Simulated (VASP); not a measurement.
# ZnO (P6_3mc) in VASP: single point with PBE0

Aim: the single point of ZnO with PBE0.

Everything below comes from runs of VASP 6.6.1. Logs are shortened: lines on timing, memory, paths and dates and some standing lists are left out, and cuts for length are marked.

## (1) The cell of the first run

The structure is hexagonal, space group P6_3mc (No. 186). The conventional cell has a = 3.235 Å, b = 3.235 Å, c = 5.211 Å, α = 90.00°, β = 90.00°, γ = 120.00°. Zn (site symmetry 3m) has 4 O at 1.97 to 1.98 Å within 2.6 Å. Within 2.6 Å of O (site symmetry 3m) lie 4 Zn at 1.97 to 1.98 Å.

## (2) Single point, PBE0

The input, POSCAR:

```
ZnO
1.0
    3.2352714000      0.0000000000      0.0000000000
   -1.6176357000      2.8018272200      0.0000000000
    0.0000000000      0.0000000000      5.2112519000
Zn O
2 2
Direct
    0.3333333300      0.6666666700      0.4996722600
    0.6666666700      0.3333333300     -0.0003277400
    0.6666666700      0.3333333300      0.3793377400
    0.3333333300      0.6666666700      0.8793377400
```

The input, INCAR.step1:

```
SYSTEM = ZnO
PREC = Accurate
ENCUT = 520
EDIFF = 1E-5
ISMEAR = -1
SIGMA = 0.02
LREAL = .False.
LASPH = .True.
NELM = 80
ALGO = Normal
ISIF = 2
LWAVE = .True.
LCHARG = .False.
GGA = PE
NBANDS = 26
KPAR = 2
```

The input, INCAR.step2:

```
SYSTEM = ZnO
PREC = Accurate
ENCUT = 520
EDIFF = 1E-6
ISMEAR = -1
SIGMA = 0.02
LREAL = .False.
LASPH = .True.
NELM = 80
ALGO = Normal
ISIF = 2
LWAVE = .False.
LCHARG = .False.
GGA = PE
LHFCALC = .True.
AEXX = 0.25
PRECFOCK = Normal
ISTART = 1
NBANDS = 26
KPAR = 2
```

The input, KPOINTS:

```
Automatic mesh
0
Gamma
  6 6 4
  0 0 0
```

Potentials or basis: VASP PAW PBE potentials, release 64 (Zn, O).

Command:

```sh
> cat potpaw_PBE.64/Zn/POTCAR potpaw_PBE.64/O/POTCAR > POTCAR
> cp INCAR.step1 INCAR
> mpirun -np 2 vasp_std > vasp.out
> cp INCAR.step2 INCAR
> mpirun -np 2 vasp_std > vasp.out
```

OUTCAR:

```text
SYSTEM = ZnO
   PREC = Accurate
   ENCUT = 520
   EDIFF = 1E-6
   ISMEAR = -1
   LREAL = .False.
   LASPH = .True.
   NELM = 80
   ISIF = 2
   GGA = PE
   LHFCALC = .True.
   AEXX = 0.25
   PRECFOCK = Normal
   ISTART = 1

 ion  position               nearest neighbor table
   1  0.333  0.667  0.500-   3 1.97   3 1.97   3 1.97   4 1.98
   2  0.667  0.333  1.000-   4 1.97   4 1.97   4 1.97   3 1.98
   3  0.667  0.333  0.379-   1 1.97   1 1.97   1 1.97   2 1.98
   4  0.333  0.667  0.879-   2 1.97   2 1.97   2 1.97   1 1.98

  LATTYP: Found a hexagonal cell.
 ALAT       =     3.2352714000
 C/A-ratio  =     1.6107618977

  Lattice vectors:

 A1 = (   3.2352714000,   0.0000000000,   0.0000000000)
 A2 = (  -1.6176357000,   2.8018272200,   0.0000000000)
 A3 = (   0.0000000000,   0.0000000000,   5.2112519000)

Analysis of symmetry for initial positions (statically):
=====================================================================
 Subroutine PRICEL returns:
 Original cell was already a primitive cell.

 Routine SETGRP: Setting up the symmetry group for a
 hexagonal supercell.

 Subroutine GETGRP returns: Found 12 space group operations
 (whereof  6 operations were pure point group operations)
 out of a pool of 24 trial point group operations.

The static configuration has the point symmetry C_3v.
 The point group associated with its full space group is C_6v.

Analysis of symmetry for dynamics (positions and initial velocities):
=====================================================================
 Subroutine PRICEL returns:
 Original cell was already a primitive cell.

 Routine SETGRP: Setting up the symmetry group for a
 hexagonal supercell.

 Subroutine GETGRP returns: Found 12 space group operations
 (whereof  6 operations were pure point group operations)
 out of a pool of 24 trial point group operations.

The dynamic configuration has the point symmetry C_3v.
 The point group associated with its full space group is C_6v.

 Subroutine INISYM returns: Found 12 space group operations
 (whereof  6 operations are pure point group operations),
 and found     1 'primitive' translations

----------------------------------------------------------------------------------------

                                     Primitive cell

  volume of cell :      47.2383

  direct lattice vectors                    reciprocal lattice vectors
     3.235271400  0.000000000  0.000000000     0.309093079  0.178454973  0.000000000
    -1.617635700  2.801827220  0.000000000     0.000000000  0.356909945  0.000000000
     0.000000000  0.000000000  5.211251900     0.000000000  0.000000000  0.191892470

  length of vectors
     3.235271400  3.235271400  5.211251900     0.356909945  0.356909945  0.191892470

  position of ions in fractional coordinates (direct lattice)
     0.333333330  0.666666670  0.499672260
     0.666666670  0.333333330  0.999672260
     0.666666670  0.333333330  0.379337740
     0.333333330  0.666666670  0.879337740

  ion indices of the primitive-cell ions
   primitive index   ion index
                 1           1
                 2           2
                 3           3
                 4           4

----------------------------------------------------------------------------------------

 KPOINTS: Automatic mesh

Automatic generation of k-mesh.
 Grid dimensions read from file:
 generate k-points for:    6    6    4

 Generating k-lattice:

  Cartesian coordinates                     Fractional coordinates (reciprocal lattice)
     0.051515513  0.029742495  0.000000000     0.166666667  0.000000000  0.000000000
     0.000000000  0.059484991  0.000000000     0.000000000  0.166666667  0.000000000
     0.000000000  0.000000000  0.047973118     0.000000000  0.000000000  0.250000000

  Length of vectors
     0.059484991  0.059484991  0.047973118

  Shift w.r.t. Gamma in fractional coordinates (k-lattice)
     0.000000000  0.000000000  0.000000000

 Subroutine IBZKPT returns following result:
 ===========================================

 Found     21 irreducible k-points:

 Following reciprocal coordinates:
            Coordinates               Weight
  0.000000  0.000000  0.000000      1.000000
  0.166667  0.000000  0.000000      6.000000
  0.333333 -0.000000  0.000000      6.000000
  0.500000 -0.000000  0.000000      3.000000
  0.166667  0.166667  0.000000      6.000000
  0.333333  0.166667  0.000000     12.000000
[... 13 lines left out ...]
  0.333333  0.166667  0.500000     12.000000
  0.333333  0.333333  0.500000      2.000000
   k-points           NKPTS =     21   k-points in BZ     NKDIM =    144   number of bands    NBANDS=     26
   number of dos      NEDOS =    301   number of ions     NIONS =      4
   total plane-waves  NPLWV =  23040
   dimension x,y,z NGX =    24 NGY =   24 NGZ =   40
   dimension x,y,z NGXF=    48 NGYF=   48 NGZF=   80
   ions per type =               2   2
   NGX,Y,Z   is equivalent  to a cutoff of  12.33, 12.33, 12.76 a.u.
   NGXF,Y,Z  is equivalent  to a cutoff of  24.67, 24.67, 25.52 a.u.
 SYSTEM =  ZnO
   PREC   = accura    normal or accurate (medium, high low for compatibility)
   ISTART =      1    job   : 0-new  1-cont  2-samecut
   ICHARG =      0    charge: 1-file 2-atom 10-const
   ISPIN  =      1    spin polarized calculation?
   LNONCOLLINEAR =      F non collinear calculations
   LSORBIT =      F    spin-orbit coupling
   LASPH  =      T    aspherical Exc in radial PAW
   ENCUT  =  520.0 eV  38.22 Ry    6.18 a.u.   6.02  6.02  9.69*2*pi/ulx,y,z
   NELM   =     80;   NELMIN=  2; NELMDL=  0     # of ELM steps
   EDIFF  = 0.1E-05   stopping-criterion for ELM
   LREAL  =      F    real-space projection
   EDIFFG = 0.1E-04   stopping-criterion for IOM
   NSW    =      0    number of steps for IOM
   IBRION =     -1    ionic relax: 0-MD 1-quasi-New 2-CG
   NFREE  =      0    steps in history (QN), initial steepest desc. (CG)
   ISIF   =      2    stress and relaxation
   ISYM   =      3    0-nonsym 1-usesym 2-fastsym
   POTIM  = 0.5000    time-step for ionic-motion
   TEBEG  =    0.0;   TEEND  =   0.0 temperature during run
   PSTRESS=    0.0 pullay stress
   NELECT =      36.0000    total number of electrons
   NUPDOWN=      -1.0000    fix difference up-down
   EMIN   =  10.00;   EMAX   =-10.00  energy-range for DOS
   EFERMI =   0.00;   METHOD = LEGACY
   ISMEAR =    -1;   SIGMA  =   0.02  broadening in eV -4-tet -1-fermi 0-gaus
   EFERMI_NEDOS =   21; number of points for ismear=-14 and -15
   IALGO  =     38    algorithm
   IMIX   =      1    mixing-type and parameters
     AMIX     =   0.40;   BMIX     =  1.00
     AMIX_MAG =   1.60;   BMIX_MAG =  1.00
  volume/ion in A,a.u.               =      11.81        79.69
  Fermi-wavevector in a.u.,A,eV,Ry     =   1.495355  2.825811 30.423802  2.236086
  Thomas-Fermi vector in A             =   2.607510
   LORBIT       =      0    0 simple, 1 ext, 2 COOP (PROOUT), +10 PAW based schemes
   GGA     = PE    functional components
   LHFCALC =     T    Hartree Fock is set to
   PRECFOCK=normal    Normal, Fast or Accurate (Low or Medium for compatibility)
   ENCUT4O =  -1.0   cutoff for four orbital integrals eV
   NKREDX  =     1    reduce k-point grid by
   NKREDY  =     1    reduce k-point grid by
   NKREDZ  =     1    reduce k-point grid by
   AEXX    =    0.2500 exact exchange contribution
   HFSCREEN=    0.0000 screening length (either q_TF or 0.3 A-1)
   HFSCREENC=   0.0000 screening length for correlation (either q_TF or 0.3 A-1)
   ENCUTFOCK=  -1.0 apply spherical cutoff to Coloumb kernel
   IVDW    =     0    specifies the selected vdW correction
   LEPSILON=     F    determine dielectric tensor
   LRPA    =     F    only Hartree local field effects (RPA)
 non-spin polarized calculation
  energy-cutoff  :      520.00
  volume of cell :       47.24
 maximum number of plane-waves:      1290
  NGX = 20; NGY = 20; NGZ = 30

 number of electron      36.0000015 magnetization

 Free energy of the ion-electron system (eV)
  ---------------------------------------------------
  ext. energy  EPLUGINS =         0.00000000
  ---------------------------------------------------
  free energy    TOTEN  =       -23.87264180 eV

  energy without entropy =      -23.87264180  energy(sigma->0) =      -23.87264180

 E-fermi :   0.0311     XC(G=0):  -8.5670

 val. band max:       -0.3867402856   @ k =   0.0000   0.0000   0.0000
 cond. band min:       2.8088528158   @ k =   0.0000   0.0000   0.0000
 fundamental gap:      3.1955931014
 Fermi energy:         0.0310912088

 k-point     1 :       0.0000    0.0000    0.0000
  band No.  band energies     occupation
      1     -19.9688      2.00000
      2     -19.2081      2.00000
      3      -7.0826      2.00000
      4      -7.0826      2.00000
      5      -7.0418      2.00000
      6      -6.8861      2.00000
[... 18 lines left out ...]
     25      16.8692      0.00000
     26      16.8692      0.00000

 k-point     2 :       0.1667    0.0000    0.0000
  band No.  band energies     occupation
      1     -19.8139      2.00000
      2     -19.1421      2.00000
      3      -7.1628      2.00000
      4      -6.9982      2.00000
      5      -6.9644      2.00000
      6      -6.8544      2.00000
[... 18 lines left out ...]
     25      16.6581      0.00000
     26      17.0925      0.00000

 k-point     3 :       0.3333   -0.0000    0.0000
  band No.  band energies     occupation
      1     -19.4661      2.00000
      2     -19.0316      2.00000
      3      -7.2155      2.00000
      4      -6.9049      2.00000
      5      -6.8655      2.00000
      6      -6.5947      2.00000
[... 18 lines left out ...]
     25      16.0127      0.00000
     26      16.8795      0.00000

 k-point     4 :       0.5000   -0.0000    0.0000
  band No.  band energies     occupation
      1     -19.2463      2.00000
      2     -19.0138      2.00000
      3      -7.1749      2.00000
      4      -6.8245      2.00000
      5      -6.7733      2.00000
      6      -6.4141      2.00000
[... 18 lines left out ...]
     25      15.7225      0.00000
     26      17.1259      0.00000

 k-point     5 :       0.1667    0.1667    0.0000
  band No.  band energies     occupation
      1     -19.5609      2.00000
      2     -19.0543      2.00000
      3      -7.1208      2.00000
      4      -7.0138      2.00000
      5      -6.8432      2.00000
      6      -6.7515      2.00000
[... 18 lines left out ...]
     25      15.1541      0.00000
     26      17.7821      0.00000

 k-point     6 :       0.3333    0.1667    0.0000
  band No.  band energies     occupation
      1     -19.2546      2.00000
      2     -19.0095      2.00000
      3      -7.0994      2.00000
      4      -6.8425      2.00000
      5      -6.6450      2.00000
      6      -6.5034      2.00000
[... 340 lines left out ...]
 k-point    18 :       0.5000   -0.0000    0.5000
  band No.  band energies     occupation
      1     -19.1203      2.00000
      2     -19.1203      2.00000
      3      -7.2312      2.00000
      4      -7.2312      2.00000
      5      -6.5836      2.00000
      6      -6.5836      2.00000
[... 18 lines left out ...]
     25      16.4040      0.00000
     26      16.4040      0.00000

 k-point    19 :       0.1667    0.1667    0.5000
  band No.  band energies     occupation
      1     -19.3051      2.00000
      2     -19.3051      2.00000
      3      -7.1894      2.00000
      4      -7.1894      2.00000
      5      -6.8269      2.00000
      6      -6.8269      2.00000
[... 18 lines left out ...]
     25      16.0565      0.00000
     26      16.0565      0.00000

 k-point    20 :       0.3333    0.1667    0.5000
  band No.  band energies     occupation
      1     -19.1226      2.00000
      2     -19.1226      2.00000
      3      -7.1117      2.00000
      4      -7.1117      2.00000
      5      -6.6588      2.00000
      6      -6.6588      2.00000
[... 18 lines left out ...]
     25      16.7768      0.00000
     26      16.7768      0.00000

 k-point    21 :       0.3333    0.3333    0.5000
  band No.  band energies     occupation
      1     -19.0626      2.00000
      2     -19.0626      2.00000
      3      -6.9115      2.00000
      4      -6.9115      2.00000
      5      -6.7763      2.00000
      6      -6.7763      2.00000
[... 18 lines left out ...]
     25      18.0613      0.00000
     26      18.0613      0.00000

------------------------ aborting loop because EDIFF is reached ----------------------------------------

  FORCE on cell =-STRESS in cart. coord.  units (eV):
  Direction    XX          YY          ZZ          XY          YZ          ZX
  --------------------------------------------------------------------------------------
  -------------------------------------------------------------------------------------
  Total        0.7923704      0.7923704      0.7295138      0.0000000      0.0000000     -0.0000000
  in kB       26.8747666     26.8747666     24.7428631      0.0000000      0.0000000     -0.0000000
  external PRESSURE =      26.1641321 kB  Pullay stress =       0.0000000 kB

 VOLUME and BASIS-vectors are now :
 -----------------------------------------------------------------------------
  energy-cutoff  :      520.00
  volume of cell :       47.24
      direct lattice vectors                 reciprocal lattice vectors
     3.235271400  0.000000000  0.000000000     0.309093079  0.178454973  0.000000000
    -1.617635700  2.801827220  0.000000000     0.000000000  0.356909945  0.000000000
     0.000000000  0.000000000  5.211251900     0.000000000  0.000000000  0.191892470

 POSITION                                       TOTAL-FORCE (eV/Angst)
 -----------------------------------------------------------------------------------
     -0.00000      1.86788      2.60392        -0.000000     -0.000000     -0.006575
      1.61764      0.93394      5.20954         0.000000     -0.000000     -0.006575
      1.61764      0.93394      1.97682         0.000000      0.000000      0.006575
     -0.00000      1.86788      4.58245        -0.000000     -0.000000      0.006575
 -----------------------------------------------------------------------------------
    total drift:                               -0.000004      0.000011     -0.001173

  FREE ENERGIE OF THE ION-ELECTRON SYSTEM (eV)
  ---------------------------------------------------
  free  energy   TOTEN  =       -23.8726418050 eV

  energy  without entropy=      -23.8726418050  energy(sigma->0) =      -23.87264180
```

It took 1.5 h on 2 MPI ranks of Intel Xeon Platinum 8259CL at 2.50GHz (Skylake/Cascade Lake), shared host; peak memory 0.19 GiB.

What came out:

| Quantity | Value |
| --- | --- |
| Free energy | -23.8726 eV |
| Pressure | 2.6 GPa |
| Largest force | 0.007 eV/Å |
| Band gap on the k mesh | 3.20 eV |

Forces in eV/Å, atoms in the order of the input:
```
Zn   0.000  0.000 -0.007
Zn   0.000  0.000 -0.007
O    0.000  0.000  0.007
O    0.000  0.000  0.007
```

Levels at points of the mesh, in eV from the valence-band top:
| k point | band 14 | band 15 | band 16 | band 17 | band 18 | band 19 | band 20 | band 21 | band 22 | band 23 |
| --- | --- | --- | --- | --- | --- | --- | --- | --- | --- | --- |
| (0.00, 0.00, 0.00) | -0.87 | -0.87 | -0.07 | 0.00 | 0.00 | 3.20 | 7.98 | 11.08 | 15.83 | 15.83 |
| (0.50, 0.00, 0.00) | -3.85 | -3.11 | -2.43 | -1.43 | -0.91 | 8.58 | 9.43 | 10.15 | 11.62 | 13.60 |
| (0.00, 0.00, 0.50) | -2.53 | -0.43 | -0.43 | -0.43 | -0.43 | 6.00 | 6.00 | 12.96 | 12.96 | 16.13 |
| (0.50, 0.00, 0.50) | -4.39 | -1.64 | -1.64 | -1.49 | -1.49 | 8.28 | 8.28 | 11.51 | 11.51 | 14.09 |

Caveat: the PAW data sets were made with another functional, which shifts forces and pressure a little.
